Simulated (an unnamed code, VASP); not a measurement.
One calculation of Na4H, two programs

```
CELL_PARAMETERS angstrom
7.26651 0.00000 0.00000
-2.42217 6.85093 0.00000
0.00000 0.00000 20.96654
ATOMIC_POSITIONS crystal
Na 0.25000 0.25000 0.19078
Na 0.25000 0.75000 0.19078
Na 0.75000 0.25000 0.19078
Na 0.75000 0.75000 0.19078
Na 0.00000 0.00000 0.33227
Na 0.00000 0.50000 0.33227
Na 0.50000 0.00000 0.33227
Na 0.50000 0.50000 0.33227
H 0.89713 0.75000 0.36899
H 0.10287 0.75000 0.36899
```

Alike in both runs: task single point; functional PBE; k mesh 4 × 4 × 1; occupations gaussian, width 0.1 eV; no spin polarisation.

```csv
,VASP,unnamed code
version,VASP 6.6.1,unnamed code
potentials or method,"VASP PAW PBE potentials, release 64 (Na_pv, H)","scalar-relativistic, plane waves, PAW"
plane-wave cutoff (eV),520,420
valence electrons in the cell,58,74
```

|  | VASP | unnamed code | unnamed code less VASP |
| --- | --- | --- | --- |
| gap on the k mesh at the Fermi level (eV) | none | none | - |
| rms of the force components (eV/Å) | 0.314 | 0.311 | -0.0036 |
| work function, face that differs most (eV) | 2.92 | 2.92 | -0.001 |

Atom by atom the forces differ by 0.005 eV/Å (rms over components). A gap of «none» marks a metal or a gap that the smearing closes. VASP's potentials hold 58 valence electrons a cell and the unnamed code's 74, so a difference there can come from the potentials and not from the codes.

Time and hardware:

|  | VASP | unnamed code |
| --- | --- | --- |
| wall time | not given | 6.4 s |
| run on | 1 core | 4 threads |
| processor | Intel Xeon Platinum 8488C (Sapphire Rapids) | Arm Neoverse V2 |
| launch command | `mpirun -np 1 vasp_std > vasp.out` | `dft run input.yaml --threads 4 --pin off --max-ram 12288MiB --backend cpu --events-out ev --progress --plain --runs-dir out` |

Each run was timed once on a host shared with other jobs, which can slow it. A time includes anything else that the run computed. The unnamed code was a development build. These times show the scale of the cost.
